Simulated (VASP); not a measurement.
# Sr7Zr8O23 (a cell with a defect) in VASP: relaxation of the atoms with PBEsol

Aim: the relaxation of the atoms of Sr7Zr8O23 (a cell with a defect) with PBEsol.

All numbers are computed with VASP 6.6.1; they aren't measurements. Logs are shortened: lines on timing, memory, paths and dates and some standing lists are left out, and cuts for length are marked.

### Step 1. The cell of the first run

The cell holds a defect, 38 atoms: a = 8.260 Å, b = 8.260 Å, c = 8.260 Å, α = 90.00°, β = 90.00°, γ = 90.00°.

### Step 2. Relaxation of the atoms, PBEsol

INCAR reads:

```
SYSTEM = Sr7Zr8O23
ALGO = Normal
EDIFF = 1E-7
EDIFFG = -0.03
ENCUT = 520
GGA = PS
GGA_COMPAT = .False.
IBRION = 2
ISIF = 2
ISMEAR = -1
ISYM = -1
LASPH = .True.
LCHARG = .False.
LREAL = Auto
LWAVE = .False.
NELM = 120
NELMIN = 4
NSW = 100
PREC = Accurate
SIGMA = 0.05
```

KPOINTS reads:

```
explicit points
1
Reciprocal
  0.25000000   0.25000000   0.25000000 1
```

POSCAR reads:

```
Sr7Zr8O23
1.0
    8.2600000000      0.0000000000      0.0000000000
    0.0000000000      8.2600000000      0.0000000000
    0.0000000000      0.0000000000      8.2600000000
Sr Zr O
7 8 23
Direct
    0.0011320000      0.9993570000      0.0002600000
    0.0010520000      0.9981340000      0.5002310000
    0.9980940000      0.5006800000      0.9993360000
    0.0002680000      0.5003420000      0.5015890000
    0.5029070000      0.0013510000      0.0012470000
    0.4978520000      0.9980560000      0.4985130000
    0.4971500000      0.4959550000      0.9993810000
    0.2527130000      0.2498670000      0.2512180000
    0.2534400000      0.2504320000      0.7525690000
    0.2529640000      0.7475410000      0.2506320000
    0.2535300000      0.7521700000      0.7514910000
    0.7461120000      0.2491530000      0.2468360000
    0.7491200000      0.2506480000      0.7471980000
    0.7499780000      0.7471400000      0.2496950000
    0.7468350000      0.7515190000      0.7447100000
    0.2455380000      0.2497620000      0.5057480000
    0.2520230000      0.7506600000      0.0019860000
    0.2544720000      0.7517970000      0.5047130000
    0.7521270000      0.2484900000      0.0035120000
    0.7485850000      0.2509790000      0.4994980000
    0.7472180000      0.7505440000      0.9979040000
    0.7492560000      0.7516610000      0.4989560000
    0.0001820000      0.2474450000      0.2493920000
    0.9982490000      0.2485680000      0.7508400000
    0.9957820000      0.7484650000      0.2524390000
    0.0010640000      0.7462570000      0.7456390000
    0.4977750000      0.2485010000      0.2472020000
    0.5004530000      0.2468560000      0.7487310000
    0.5013290000      0.7496070000      0.2522910000
    0.4999200000      0.7548630000      0.7545790000
    0.2465500000      0.9986230000      0.2500920000
    0.2502780000      0.9983620000      0.7479690000
    0.2538390000      0.4992720000      0.2474290000
    0.2518640000      0.5025120000      0.7495110000
    0.7501540000      0.9957700000      0.2491520000
    0.7476330000      0.0016170000      0.7493230000
    0.7518120000      0.5007990000      0.2508530000
    0.7502020000      0.4998730000      0.7509050000
```

Potentials or basis: VASP PAW PBE potentials, release 64 (Sr_sv, Zr_sv, O).

The run is started by

```console
> cat potpaw_PBE.64/Sr_sv/POTCAR potpaw_PBE.64/Zr_sv/POTCAR potpaw_PBE.64/O/POTCAR > POTCAR
> mpirun -np 1 vasp_std > vasp.out
```

OUTCAR:

```text
SYSTEM = Sr7Zr8O23
   EDIFF = 1E-7
   EDIFFG = -0.03
   ENCUT = 520
   GGA = PS
   IBRION = 2
   ISIF = 2
   ISMEAR = -1
   ISYM = -1
   LASPH = .True.
   LREAL = Auto
   NELM = 120
   NELMIN = 4
   NSW = 100
   PREC = Accurate

 ion  position               nearest neighbor table
   1  0.001  0.999  0.000-  31 2.89  23 2.90  19 2.91  24 2.91  17 2.92  35 2.92  32 2.93  21 2.94
                            25 2.94  36 2.95  26 2.97  11 3.57   9 3.58  12 3.58  14 3.59   8 3.59
   2  0.001  0.998  0.500-  31 2.89  16 2.90  32 2.90  26 2.90  25 2.91  22 2.91  18 2.92  23 2.92
                            24 2.93  35 2.93  36 2.94  20 2.95  15 3.55  11 3.58  13 3.58  10 3.59
   3  0.998  0.501  0.999-  38 2.90  37 2.91  19 2.91  26 2.92  24 2.92  21 2.92  25 2.93  23 2.94
                            34 2.94  33 2.94  17 2.94  14 3.55  12 3.58  13 3.58   9 3.59  10 3.59
   4  0.000  0.500  0.502-  26 2.86  16 2.90  25 2.90  37 2.92  38 2.92  34 2.92  24 2.93  20 2.93
                            22 2.93  23 2.95  18 2.95  33 2.97  13 3.56  15 3.57  14 3.57  10 3.58
   5  0.503  0.001  0.001-  27 2.88  30 2.88  21 2.89  35 2.89  19 2.90  36 2.90  28 2.91  17 2.93
                            29 2.94  31 2.95  32 2.95  12 3.51   9 3.56  11 3.57   8 3.57  13 3.57
   6  0.498  0.998  0.499-  18 2.86  29 2.89  32 2.90  22 2.91  28 2.91  30 2.92  31 2.92  36 2.92
                            35 2.93  27 2.93  20 2.94  16 2.94  15 3.54  11 3.54  10 3.54   8 3.55
   7  0.497  0.496  0.999-  33 2.87  34 2.89  27 2.89  28 2.92  17 2.92  38 2.93  19 2.94  30 2.94
                            21 2.95  37 2.96  29 2.96   9 3.51   8 3.54  12 3.54  10 3.56  11 3.57
   8  0.253  0.250  0.251-  27 2.02  33 2.06  31 2.08  23 2.09  16 2.10   7 3.54   6 3.55   5 3.57
                             2 3.59   1 3.59   4 3.59   3 3.61
   9  0.253  0.250  0.753-  16 2.04  28 2.04  34 2.08  32 2.08  24 2.11   7 3.51   5 3.56   6 3.58
                             1 3.58   3 3.59   4 3.60   2 3.61
  10  0.253  0.748  0.251-  33 2.05  29 2.05  17 2.05  31 2.07  18 2.10  25 2.12   6 3.54   7 3.56
                             4 3.58   2 3.59   3 3.59   5 3.59   1 3.60
  11  0.254  0.752  0.751-  32 2.03  30 2.04  18 2.04  34 2.06  17 2.07  26 2.09   6 3.54   7 3.57
                             5 3.57   1 3.57   2 3.58   3 3.60   4 3.60
  12  0.746  0.249  0.247-  19 2.01  27 2.05  37 2.08  20 2.09  35 2.09  23 2.10   5 3.51   7 3.54
                             3 3.58   6 3.58   1 3.58   2 3.62   4 3.62
  13  0.749  0.251  0.747-  20 2.05  28 2.05  36 2.06  24 2.06  38 2.06  19 2.12   4 3.56   7 3.57
                             5 3.57   3 3.58   2 3.58   6 3.59   1 3.61
  14  0.750  0.747  0.250-  25 2.03  37 2.03  35 2.05  29 2.05  22 2.06  21 2.08   3 3.55   4 3.57
                             5 3.58   6 3.59   2 3.59   1 3.59   7 3.60
  15  0.747  0.752  0.745-  22 2.03  30 2.04  36 2.07  38 2.08  21 2.09  26 2.10   6 3.54   2 3.55
                             4 3.57   5 3.58   3 3.61   1 3.61   7 3.62
  16  0.246  0.250  0.506-   9 2.04   8 2.10   4 2.90   2 2.90   6 2.94
  17  0.252  0.751  0.002-  10 2.05  11 2.07   1 2.92   7 2.92   5 2.93   3 2.94
  18  0.254  0.752  0.505-  11 2.04  10 2.10   6 2.86   2 2.92   4 2.95
  19  0.752  0.248  0.004-  12 2.01  13 2.12   5 2.90   1 2.91   3 2.91   7 2.94
[... 183 lines left out ...]
 NGX is ok and might be reduce to    64

--------------------------------------- Ionic step        1  -------------------------------------------

 number of electron     304.0000031 magnetization

 Free energy of the ion-electron system (eV)
  ---------------------------------------------------
  ext. energy  EPLUGINS =         0.00000000
  ---------------------------------------------------
  free energy    TOTEN  =      -325.78526360 eV

  energy without entropy =     -325.76101195  energy(sigma->0) =     -325.77313777

------------------------ aborting loop because EDIFF is reached ----------------------------------------

  FORCE on cell =-STRESS in cart. coord.  units (eV):
  Direction    XX          YY          ZZ          XY          YZ          ZX
  --------------------------------------------------------------------------------------
  -------------------------------------------------------------------------------------
  Total        1.3981449      0.6321616    -12.0301279     -1.2527513     -1.2389833     -1.3328716
  in kB        3.9748672      1.7972088    -34.2011480     -3.5615192     -3.5223774     -3.7892981
  external PRESSURE =      -9.4763573 kB  Pullay stress =       0.0000000 kB
[... 197 lines left out ...]
  FREE ENERGIE OF THE ION-ELECTRON SYSTEM (eV)
  ---------------------------------------------------
  free  energy   TOTEN  =      -328.3426138000 eV

  energy  without entropy=     -328.3426137982  energy(sigma->0) =     -328.34261380

[... ionic steps 4 to 72 ...]

--------------------------------------- Ionic step       73  -------------------------------------------

 number of electron     304.0000016 magnetization

------------------------ aborting loop because EDIFF is reached ----------------------------------------
[... 139 lines left out ...]
--------------------------------------- Ionic step       75  -------------------------------------------

 number of electron     304.0000022 magnetization

 Free energy of the ion-electron system (eV)
  ---------------------------------------------------
  ext. energy  EPLUGINS =         0.00000000
  ---------------------------------------------------
  free energy    TOTEN  =      -330.88086704 eV

  energy without entropy =     -330.88086704  energy(sigma->0) =     -330.88086704

 E-fermi :   4.1783     XC(G=0): -10.4876

 val. band max:        2.9490308305   @ k =   0.2500   0.2500   0.2500
 cond. band min:       6.3852475024   @ k =   0.2500   0.2500   0.2500
 fundamental gap:      3.4362166719
 Fermi energy:         4.1783027464

 k-point     1 :       0.2500    0.2500    0.2500
  band No.  band energies     occupation
      1     -44.1560      2.00000
      2     -44.1457      2.00000
      3     -43.9575      2.00000
      4     -43.9553      2.00000
      5     -43.9495      2.00000
      6     -43.9299      2.00000
[... 156 lines left out ...]
    163       8.1211      0.00000
    164       8.2317      0.00000
 [bands above 164 left out]

------------------------ aborting loop because EDIFF is reached ----------------------------------------

  FORCE on cell =-STRESS in cart. coord.  units (eV):
  Direction    XX          YY          ZZ          XY          YZ          ZX
  --------------------------------------------------------------------------------------
  -------------------------------------------------------------------------------------
  Total      -12.3882772    -12.1608512    -10.9973397     -1.0782841     -0.6826732     -0.6576344
  in kB      -35.2193516    -34.5727888    -31.2649746     -3.0655164     -1.9408112     -1.8696269
  external PRESSURE =     -33.6857050 kB  Pullay stress =       0.0000000 kB
[... 53 lines left out ...]
  FREE ENERGIE OF THE ION-ELECTRON SYSTEM (eV)
  ---------------------------------------------------
  free  energy   TOTEN  =      -330.8808670408 eV

  energy  without entropy=     -330.8808670406  energy(sigma->0) =     -330.88086704

 reached required accuracy - stopping structural energy minimisation
```

CONTCAR:

```text
Sr7Zr8O23
   1.00000000000000
     8.2599999999999998    0.0000000000000000    0.0000000000000000
     0.0000000000000000    8.2599999999999998    0.0000000000000000
     0.0000000000000000    0.0000000000000000    8.2599999999999998
  Sr              Zr              O
     7     8    23
Direct
     0.0016150992498714    0.0052828018613212    0.9982956980769658
     0.9870239936141194    0.9799141146921638    0.5006306064770418
     0.9997546227082059    0.5113226746806684    0.0003497926946309
     0.9651887791762187    0.5122065281724576    0.4985369405031528
     0.5065287186290102    0.9981457291482240    0.0010686125074255
     0.5225206301235478    0.9607820936751830    0.5032973347034680
[... 30 lines left out ...]
     0.7567720803843686    0.4970826507918684    0.2066706499361710
     0.7551431791099448    0.4966365449352212    0.7959738797440988

  0.00000000E+00  0.00000000E+00  0.00000000E+00
  0.00000000E+00  0.00000000E+00  0.00000000E+00
  0.00000000E+00  0.00000000E+00  0.00000000E+00
  0.00000000E+00  0.00000000E+00  0.00000000E+00
  0.00000000E+00  0.00000000E+00  0.00000000E+00
  0.00000000E+00  0.00000000E+00  0.00000000E+00
[... 30 lines left out ...]
  0.00000000E+00  0.00000000E+00  0.00000000E+00
  0.00000000E+00  0.00000000E+00  0.00000000E+00
```

Run time: 3.3 h. Hardware: 1 thread of Intel Xeon Platinum 8259CL at 2.50GHz (Skylake/Cascade Lake), shared host; peak memory 0.7 GiB.

What came out:

- Free energy: -330.8809 eV
- Energy gained by relaxing: 134.1 meV/atom
- Ionic steps: 75
- Pressure after relaxing: -3.4 GPa
- Largest force after relaxing: 0.025 eV/Å
- Band gap on the k mesh: 3.44 eV

Forces in eV/Å, atoms in the order of the input:
```
Sr   0.015  0.005  0.001
Sr  -0.004 -0.007  0.004
Sr  -0.004 -0.024 -0.006
Sr  -0.003 -0.012 -0.006
Sr   0.013  0.008  0.005
Sr  -0.012  0.001  0.006
Sr  -0.007 -0.008 -0.003
Zr   0.012  0.004 -0.003
Zr   0.003  0.000 -0.010
Zr   0.002  0.006 -0.007
Zr   0.001 -0.009  0.011
Zr   0.000  0.005 -0.003
Zr   0.007 -0.004 -0.002
Zr  -0.006 -0.006 -0.008
Zr   0.000 -0.003  0.007
O    0.001 -0.010  0.013
O   -0.006  0.016 -0.001
O    0.001 -0.010 -0.003
O    0.006  0.024  0.006
O    0.007  0.000 -0.003
O    0.002  0.001 -0.002
O    0.015  0.001 -0.007
O    0.000  0.009  0.017
O   -0.012  0.011 -0.010
O   -0.006  0.008  0.006
O   -0.001 -0.007  0.002
O   -0.004  0.008  0.003
O    0.008 -0.005 -0.004
O   -0.003 -0.007  0.005
O   -0.007 -0.002 -0.005
O    0.000 -0.015  0.006
O   -0.006  0.014 -0.017
O   -0.005 -0.008  0.000
O    0.015 -0.001  0.009
O   -0.016 -0.004 -0.001
O   -0.007  0.012 -0.003
O    0.006  0.005  0.011
O   -0.003  0.003 -0.006
```

Step by step:
| step | energy change (eV) | largest force (eV/Å) | pressure (GPa) |
| --- | --- | --- | --- |
| 1 | 0.0000 | 4.6147 | -0.95 |
| 3 | -2.5574 | 1.5812 | 0.13 |
| 5 | -3.4035 | 4.1536 | -0.12 |
| 7 | -3.9112 | 1.8640 | -0.79 |
| 9 | -4.0787 | 0.7786 | -1.23 |
| 11 | -4.1898 | 0.7860 | -1.42 |
| 13 | -4.3209 | 0.6350 | -1.58 |
| 15 | -4.3858 | 0.3437 | -1.68 |
| 17 | -4.4573 | 0.4521 | -1.80 |
| 19 | -4.5402 | 0.3103 | -1.77 |
| 21 | -4.6154 | 0.3723 | -1.53 |
| 23 | -4.6404 | 0.2402 | -1.54 |
| 25 | -4.6636 | 0.1688 | -1.56 |
| 27 | -4.6886 | 0.1749 | -1.56 |
| 29 | -4.7157 | 0.1706 | -1.60 |
| 31 | -4.7402 | 0.1819 | -1.71 |
| 33 | -4.7700 | 0.5877 | -2.01 |
| 35 | -4.8010 | 0.4115 | -2.46 |
| 37 | -4.8230 | 0.3644 | -2.41 |
| 39 | -4.8439 | 1.5101 | -2.82 |
| 41 | -4.8902 | 0.6007 | -2.73 |
| 43 | -4.9155 | 0.9318 | -3.21 |
| 45 | -4.9647 | 0.2918 | -3.12 |
| 47 | -5.0063 | 0.2102 | -3.35 |
| 49 | -5.0248 | 0.1798 | -3.38 |
| 51 | -5.0437 | 0.1887 | -3.38 |
| 53 | -5.0595 | 0.1502 | -3.39 |
| 55 | -5.0701 | 0.1026 | -3.38 |
| 57 | -5.0784 | 0.0862 | -3.34 |
| 59 | -5.0825 | 0.0770 | -3.33 |
| 61 | -5.0861 | 0.0714 | -3.33 |
| 63 | -5.0885 | 0.0558 | -3.34 |
| 65 | -5.0907 | 0.0737 | -3.34 |
| 67 | -5.0920 | 0.0486 | -3.35 |
| 69 | -5.0933 | 0.0445 | -3.36 |
| 71 | -5.0944 | 0.0339 | -3.37 |
| 73 | -5.0950 | 0.0343 | -3.37 |
| 75 | -5.0956 | 0.0254 | -3.37 |

Final structure:
```
Sr Zr O
1.0
     8.26000    0.00000    0.00000
     0.00000    8.26000    0.00000
     0.00000    0.00000    8.26000
Sr Zr O
7 8 23
Direct
  0.00162 0.00528 0.99830
  0.98702 0.97991 0.50063
  0.99975 0.51132 0.00035
  0.96519 0.51221 0.49854
  0.50653 0.99815 0.00107
  0.52252 0.96078 0.50330
  0.50505 0.50476 0.00229
  0.25005 0.25481 0.26467
  0.25054 0.25458 0.73499
  0.24985 0.75153 0.24613
  0.25022 0.75016 0.75448
  0.75013 0.24762 0.24523
  0.75018 0.24765 0.75481
  0.74781 0.74502 0.24840
  0.74844 0.74387 0.75274
  0.21323 0.24420 0.49973
  0.19798 0.75685 0.99984
  0.27190 0.79043 0.50016
  0.74792 0.19123 0.99973
  0.78858 0.26910 0.50000
  0.78837 0.78379 0.00068
  0.72698 0.72533 0.50065
  0.00846 0.25459 0.20290
  0.00993 0.25789 0.79747
  0.00026 0.74020 0.29144
  0.00062 0.73643 0.70885
  0.49468 0.24474 0.21214
  0.49629 0.23941 0.78139
  0.49960 0.76243 0.20820
  0.50016 0.76709 0.79006
  0.24566 0.01057 0.21277
  0.24332 0.01049 0.78653
  0.25181 0.49690 0.20594
  0.25655 0.49660 0.79487
  0.75221 0.99741 0.29147
  0.75812 0.99658 0.71018
  0.75677 0.49708 0.20667
  0.75514 0.49664 0.79597
```

Caveat: the PAW data sets were made with another functional, which shifts forces and pressure a little.
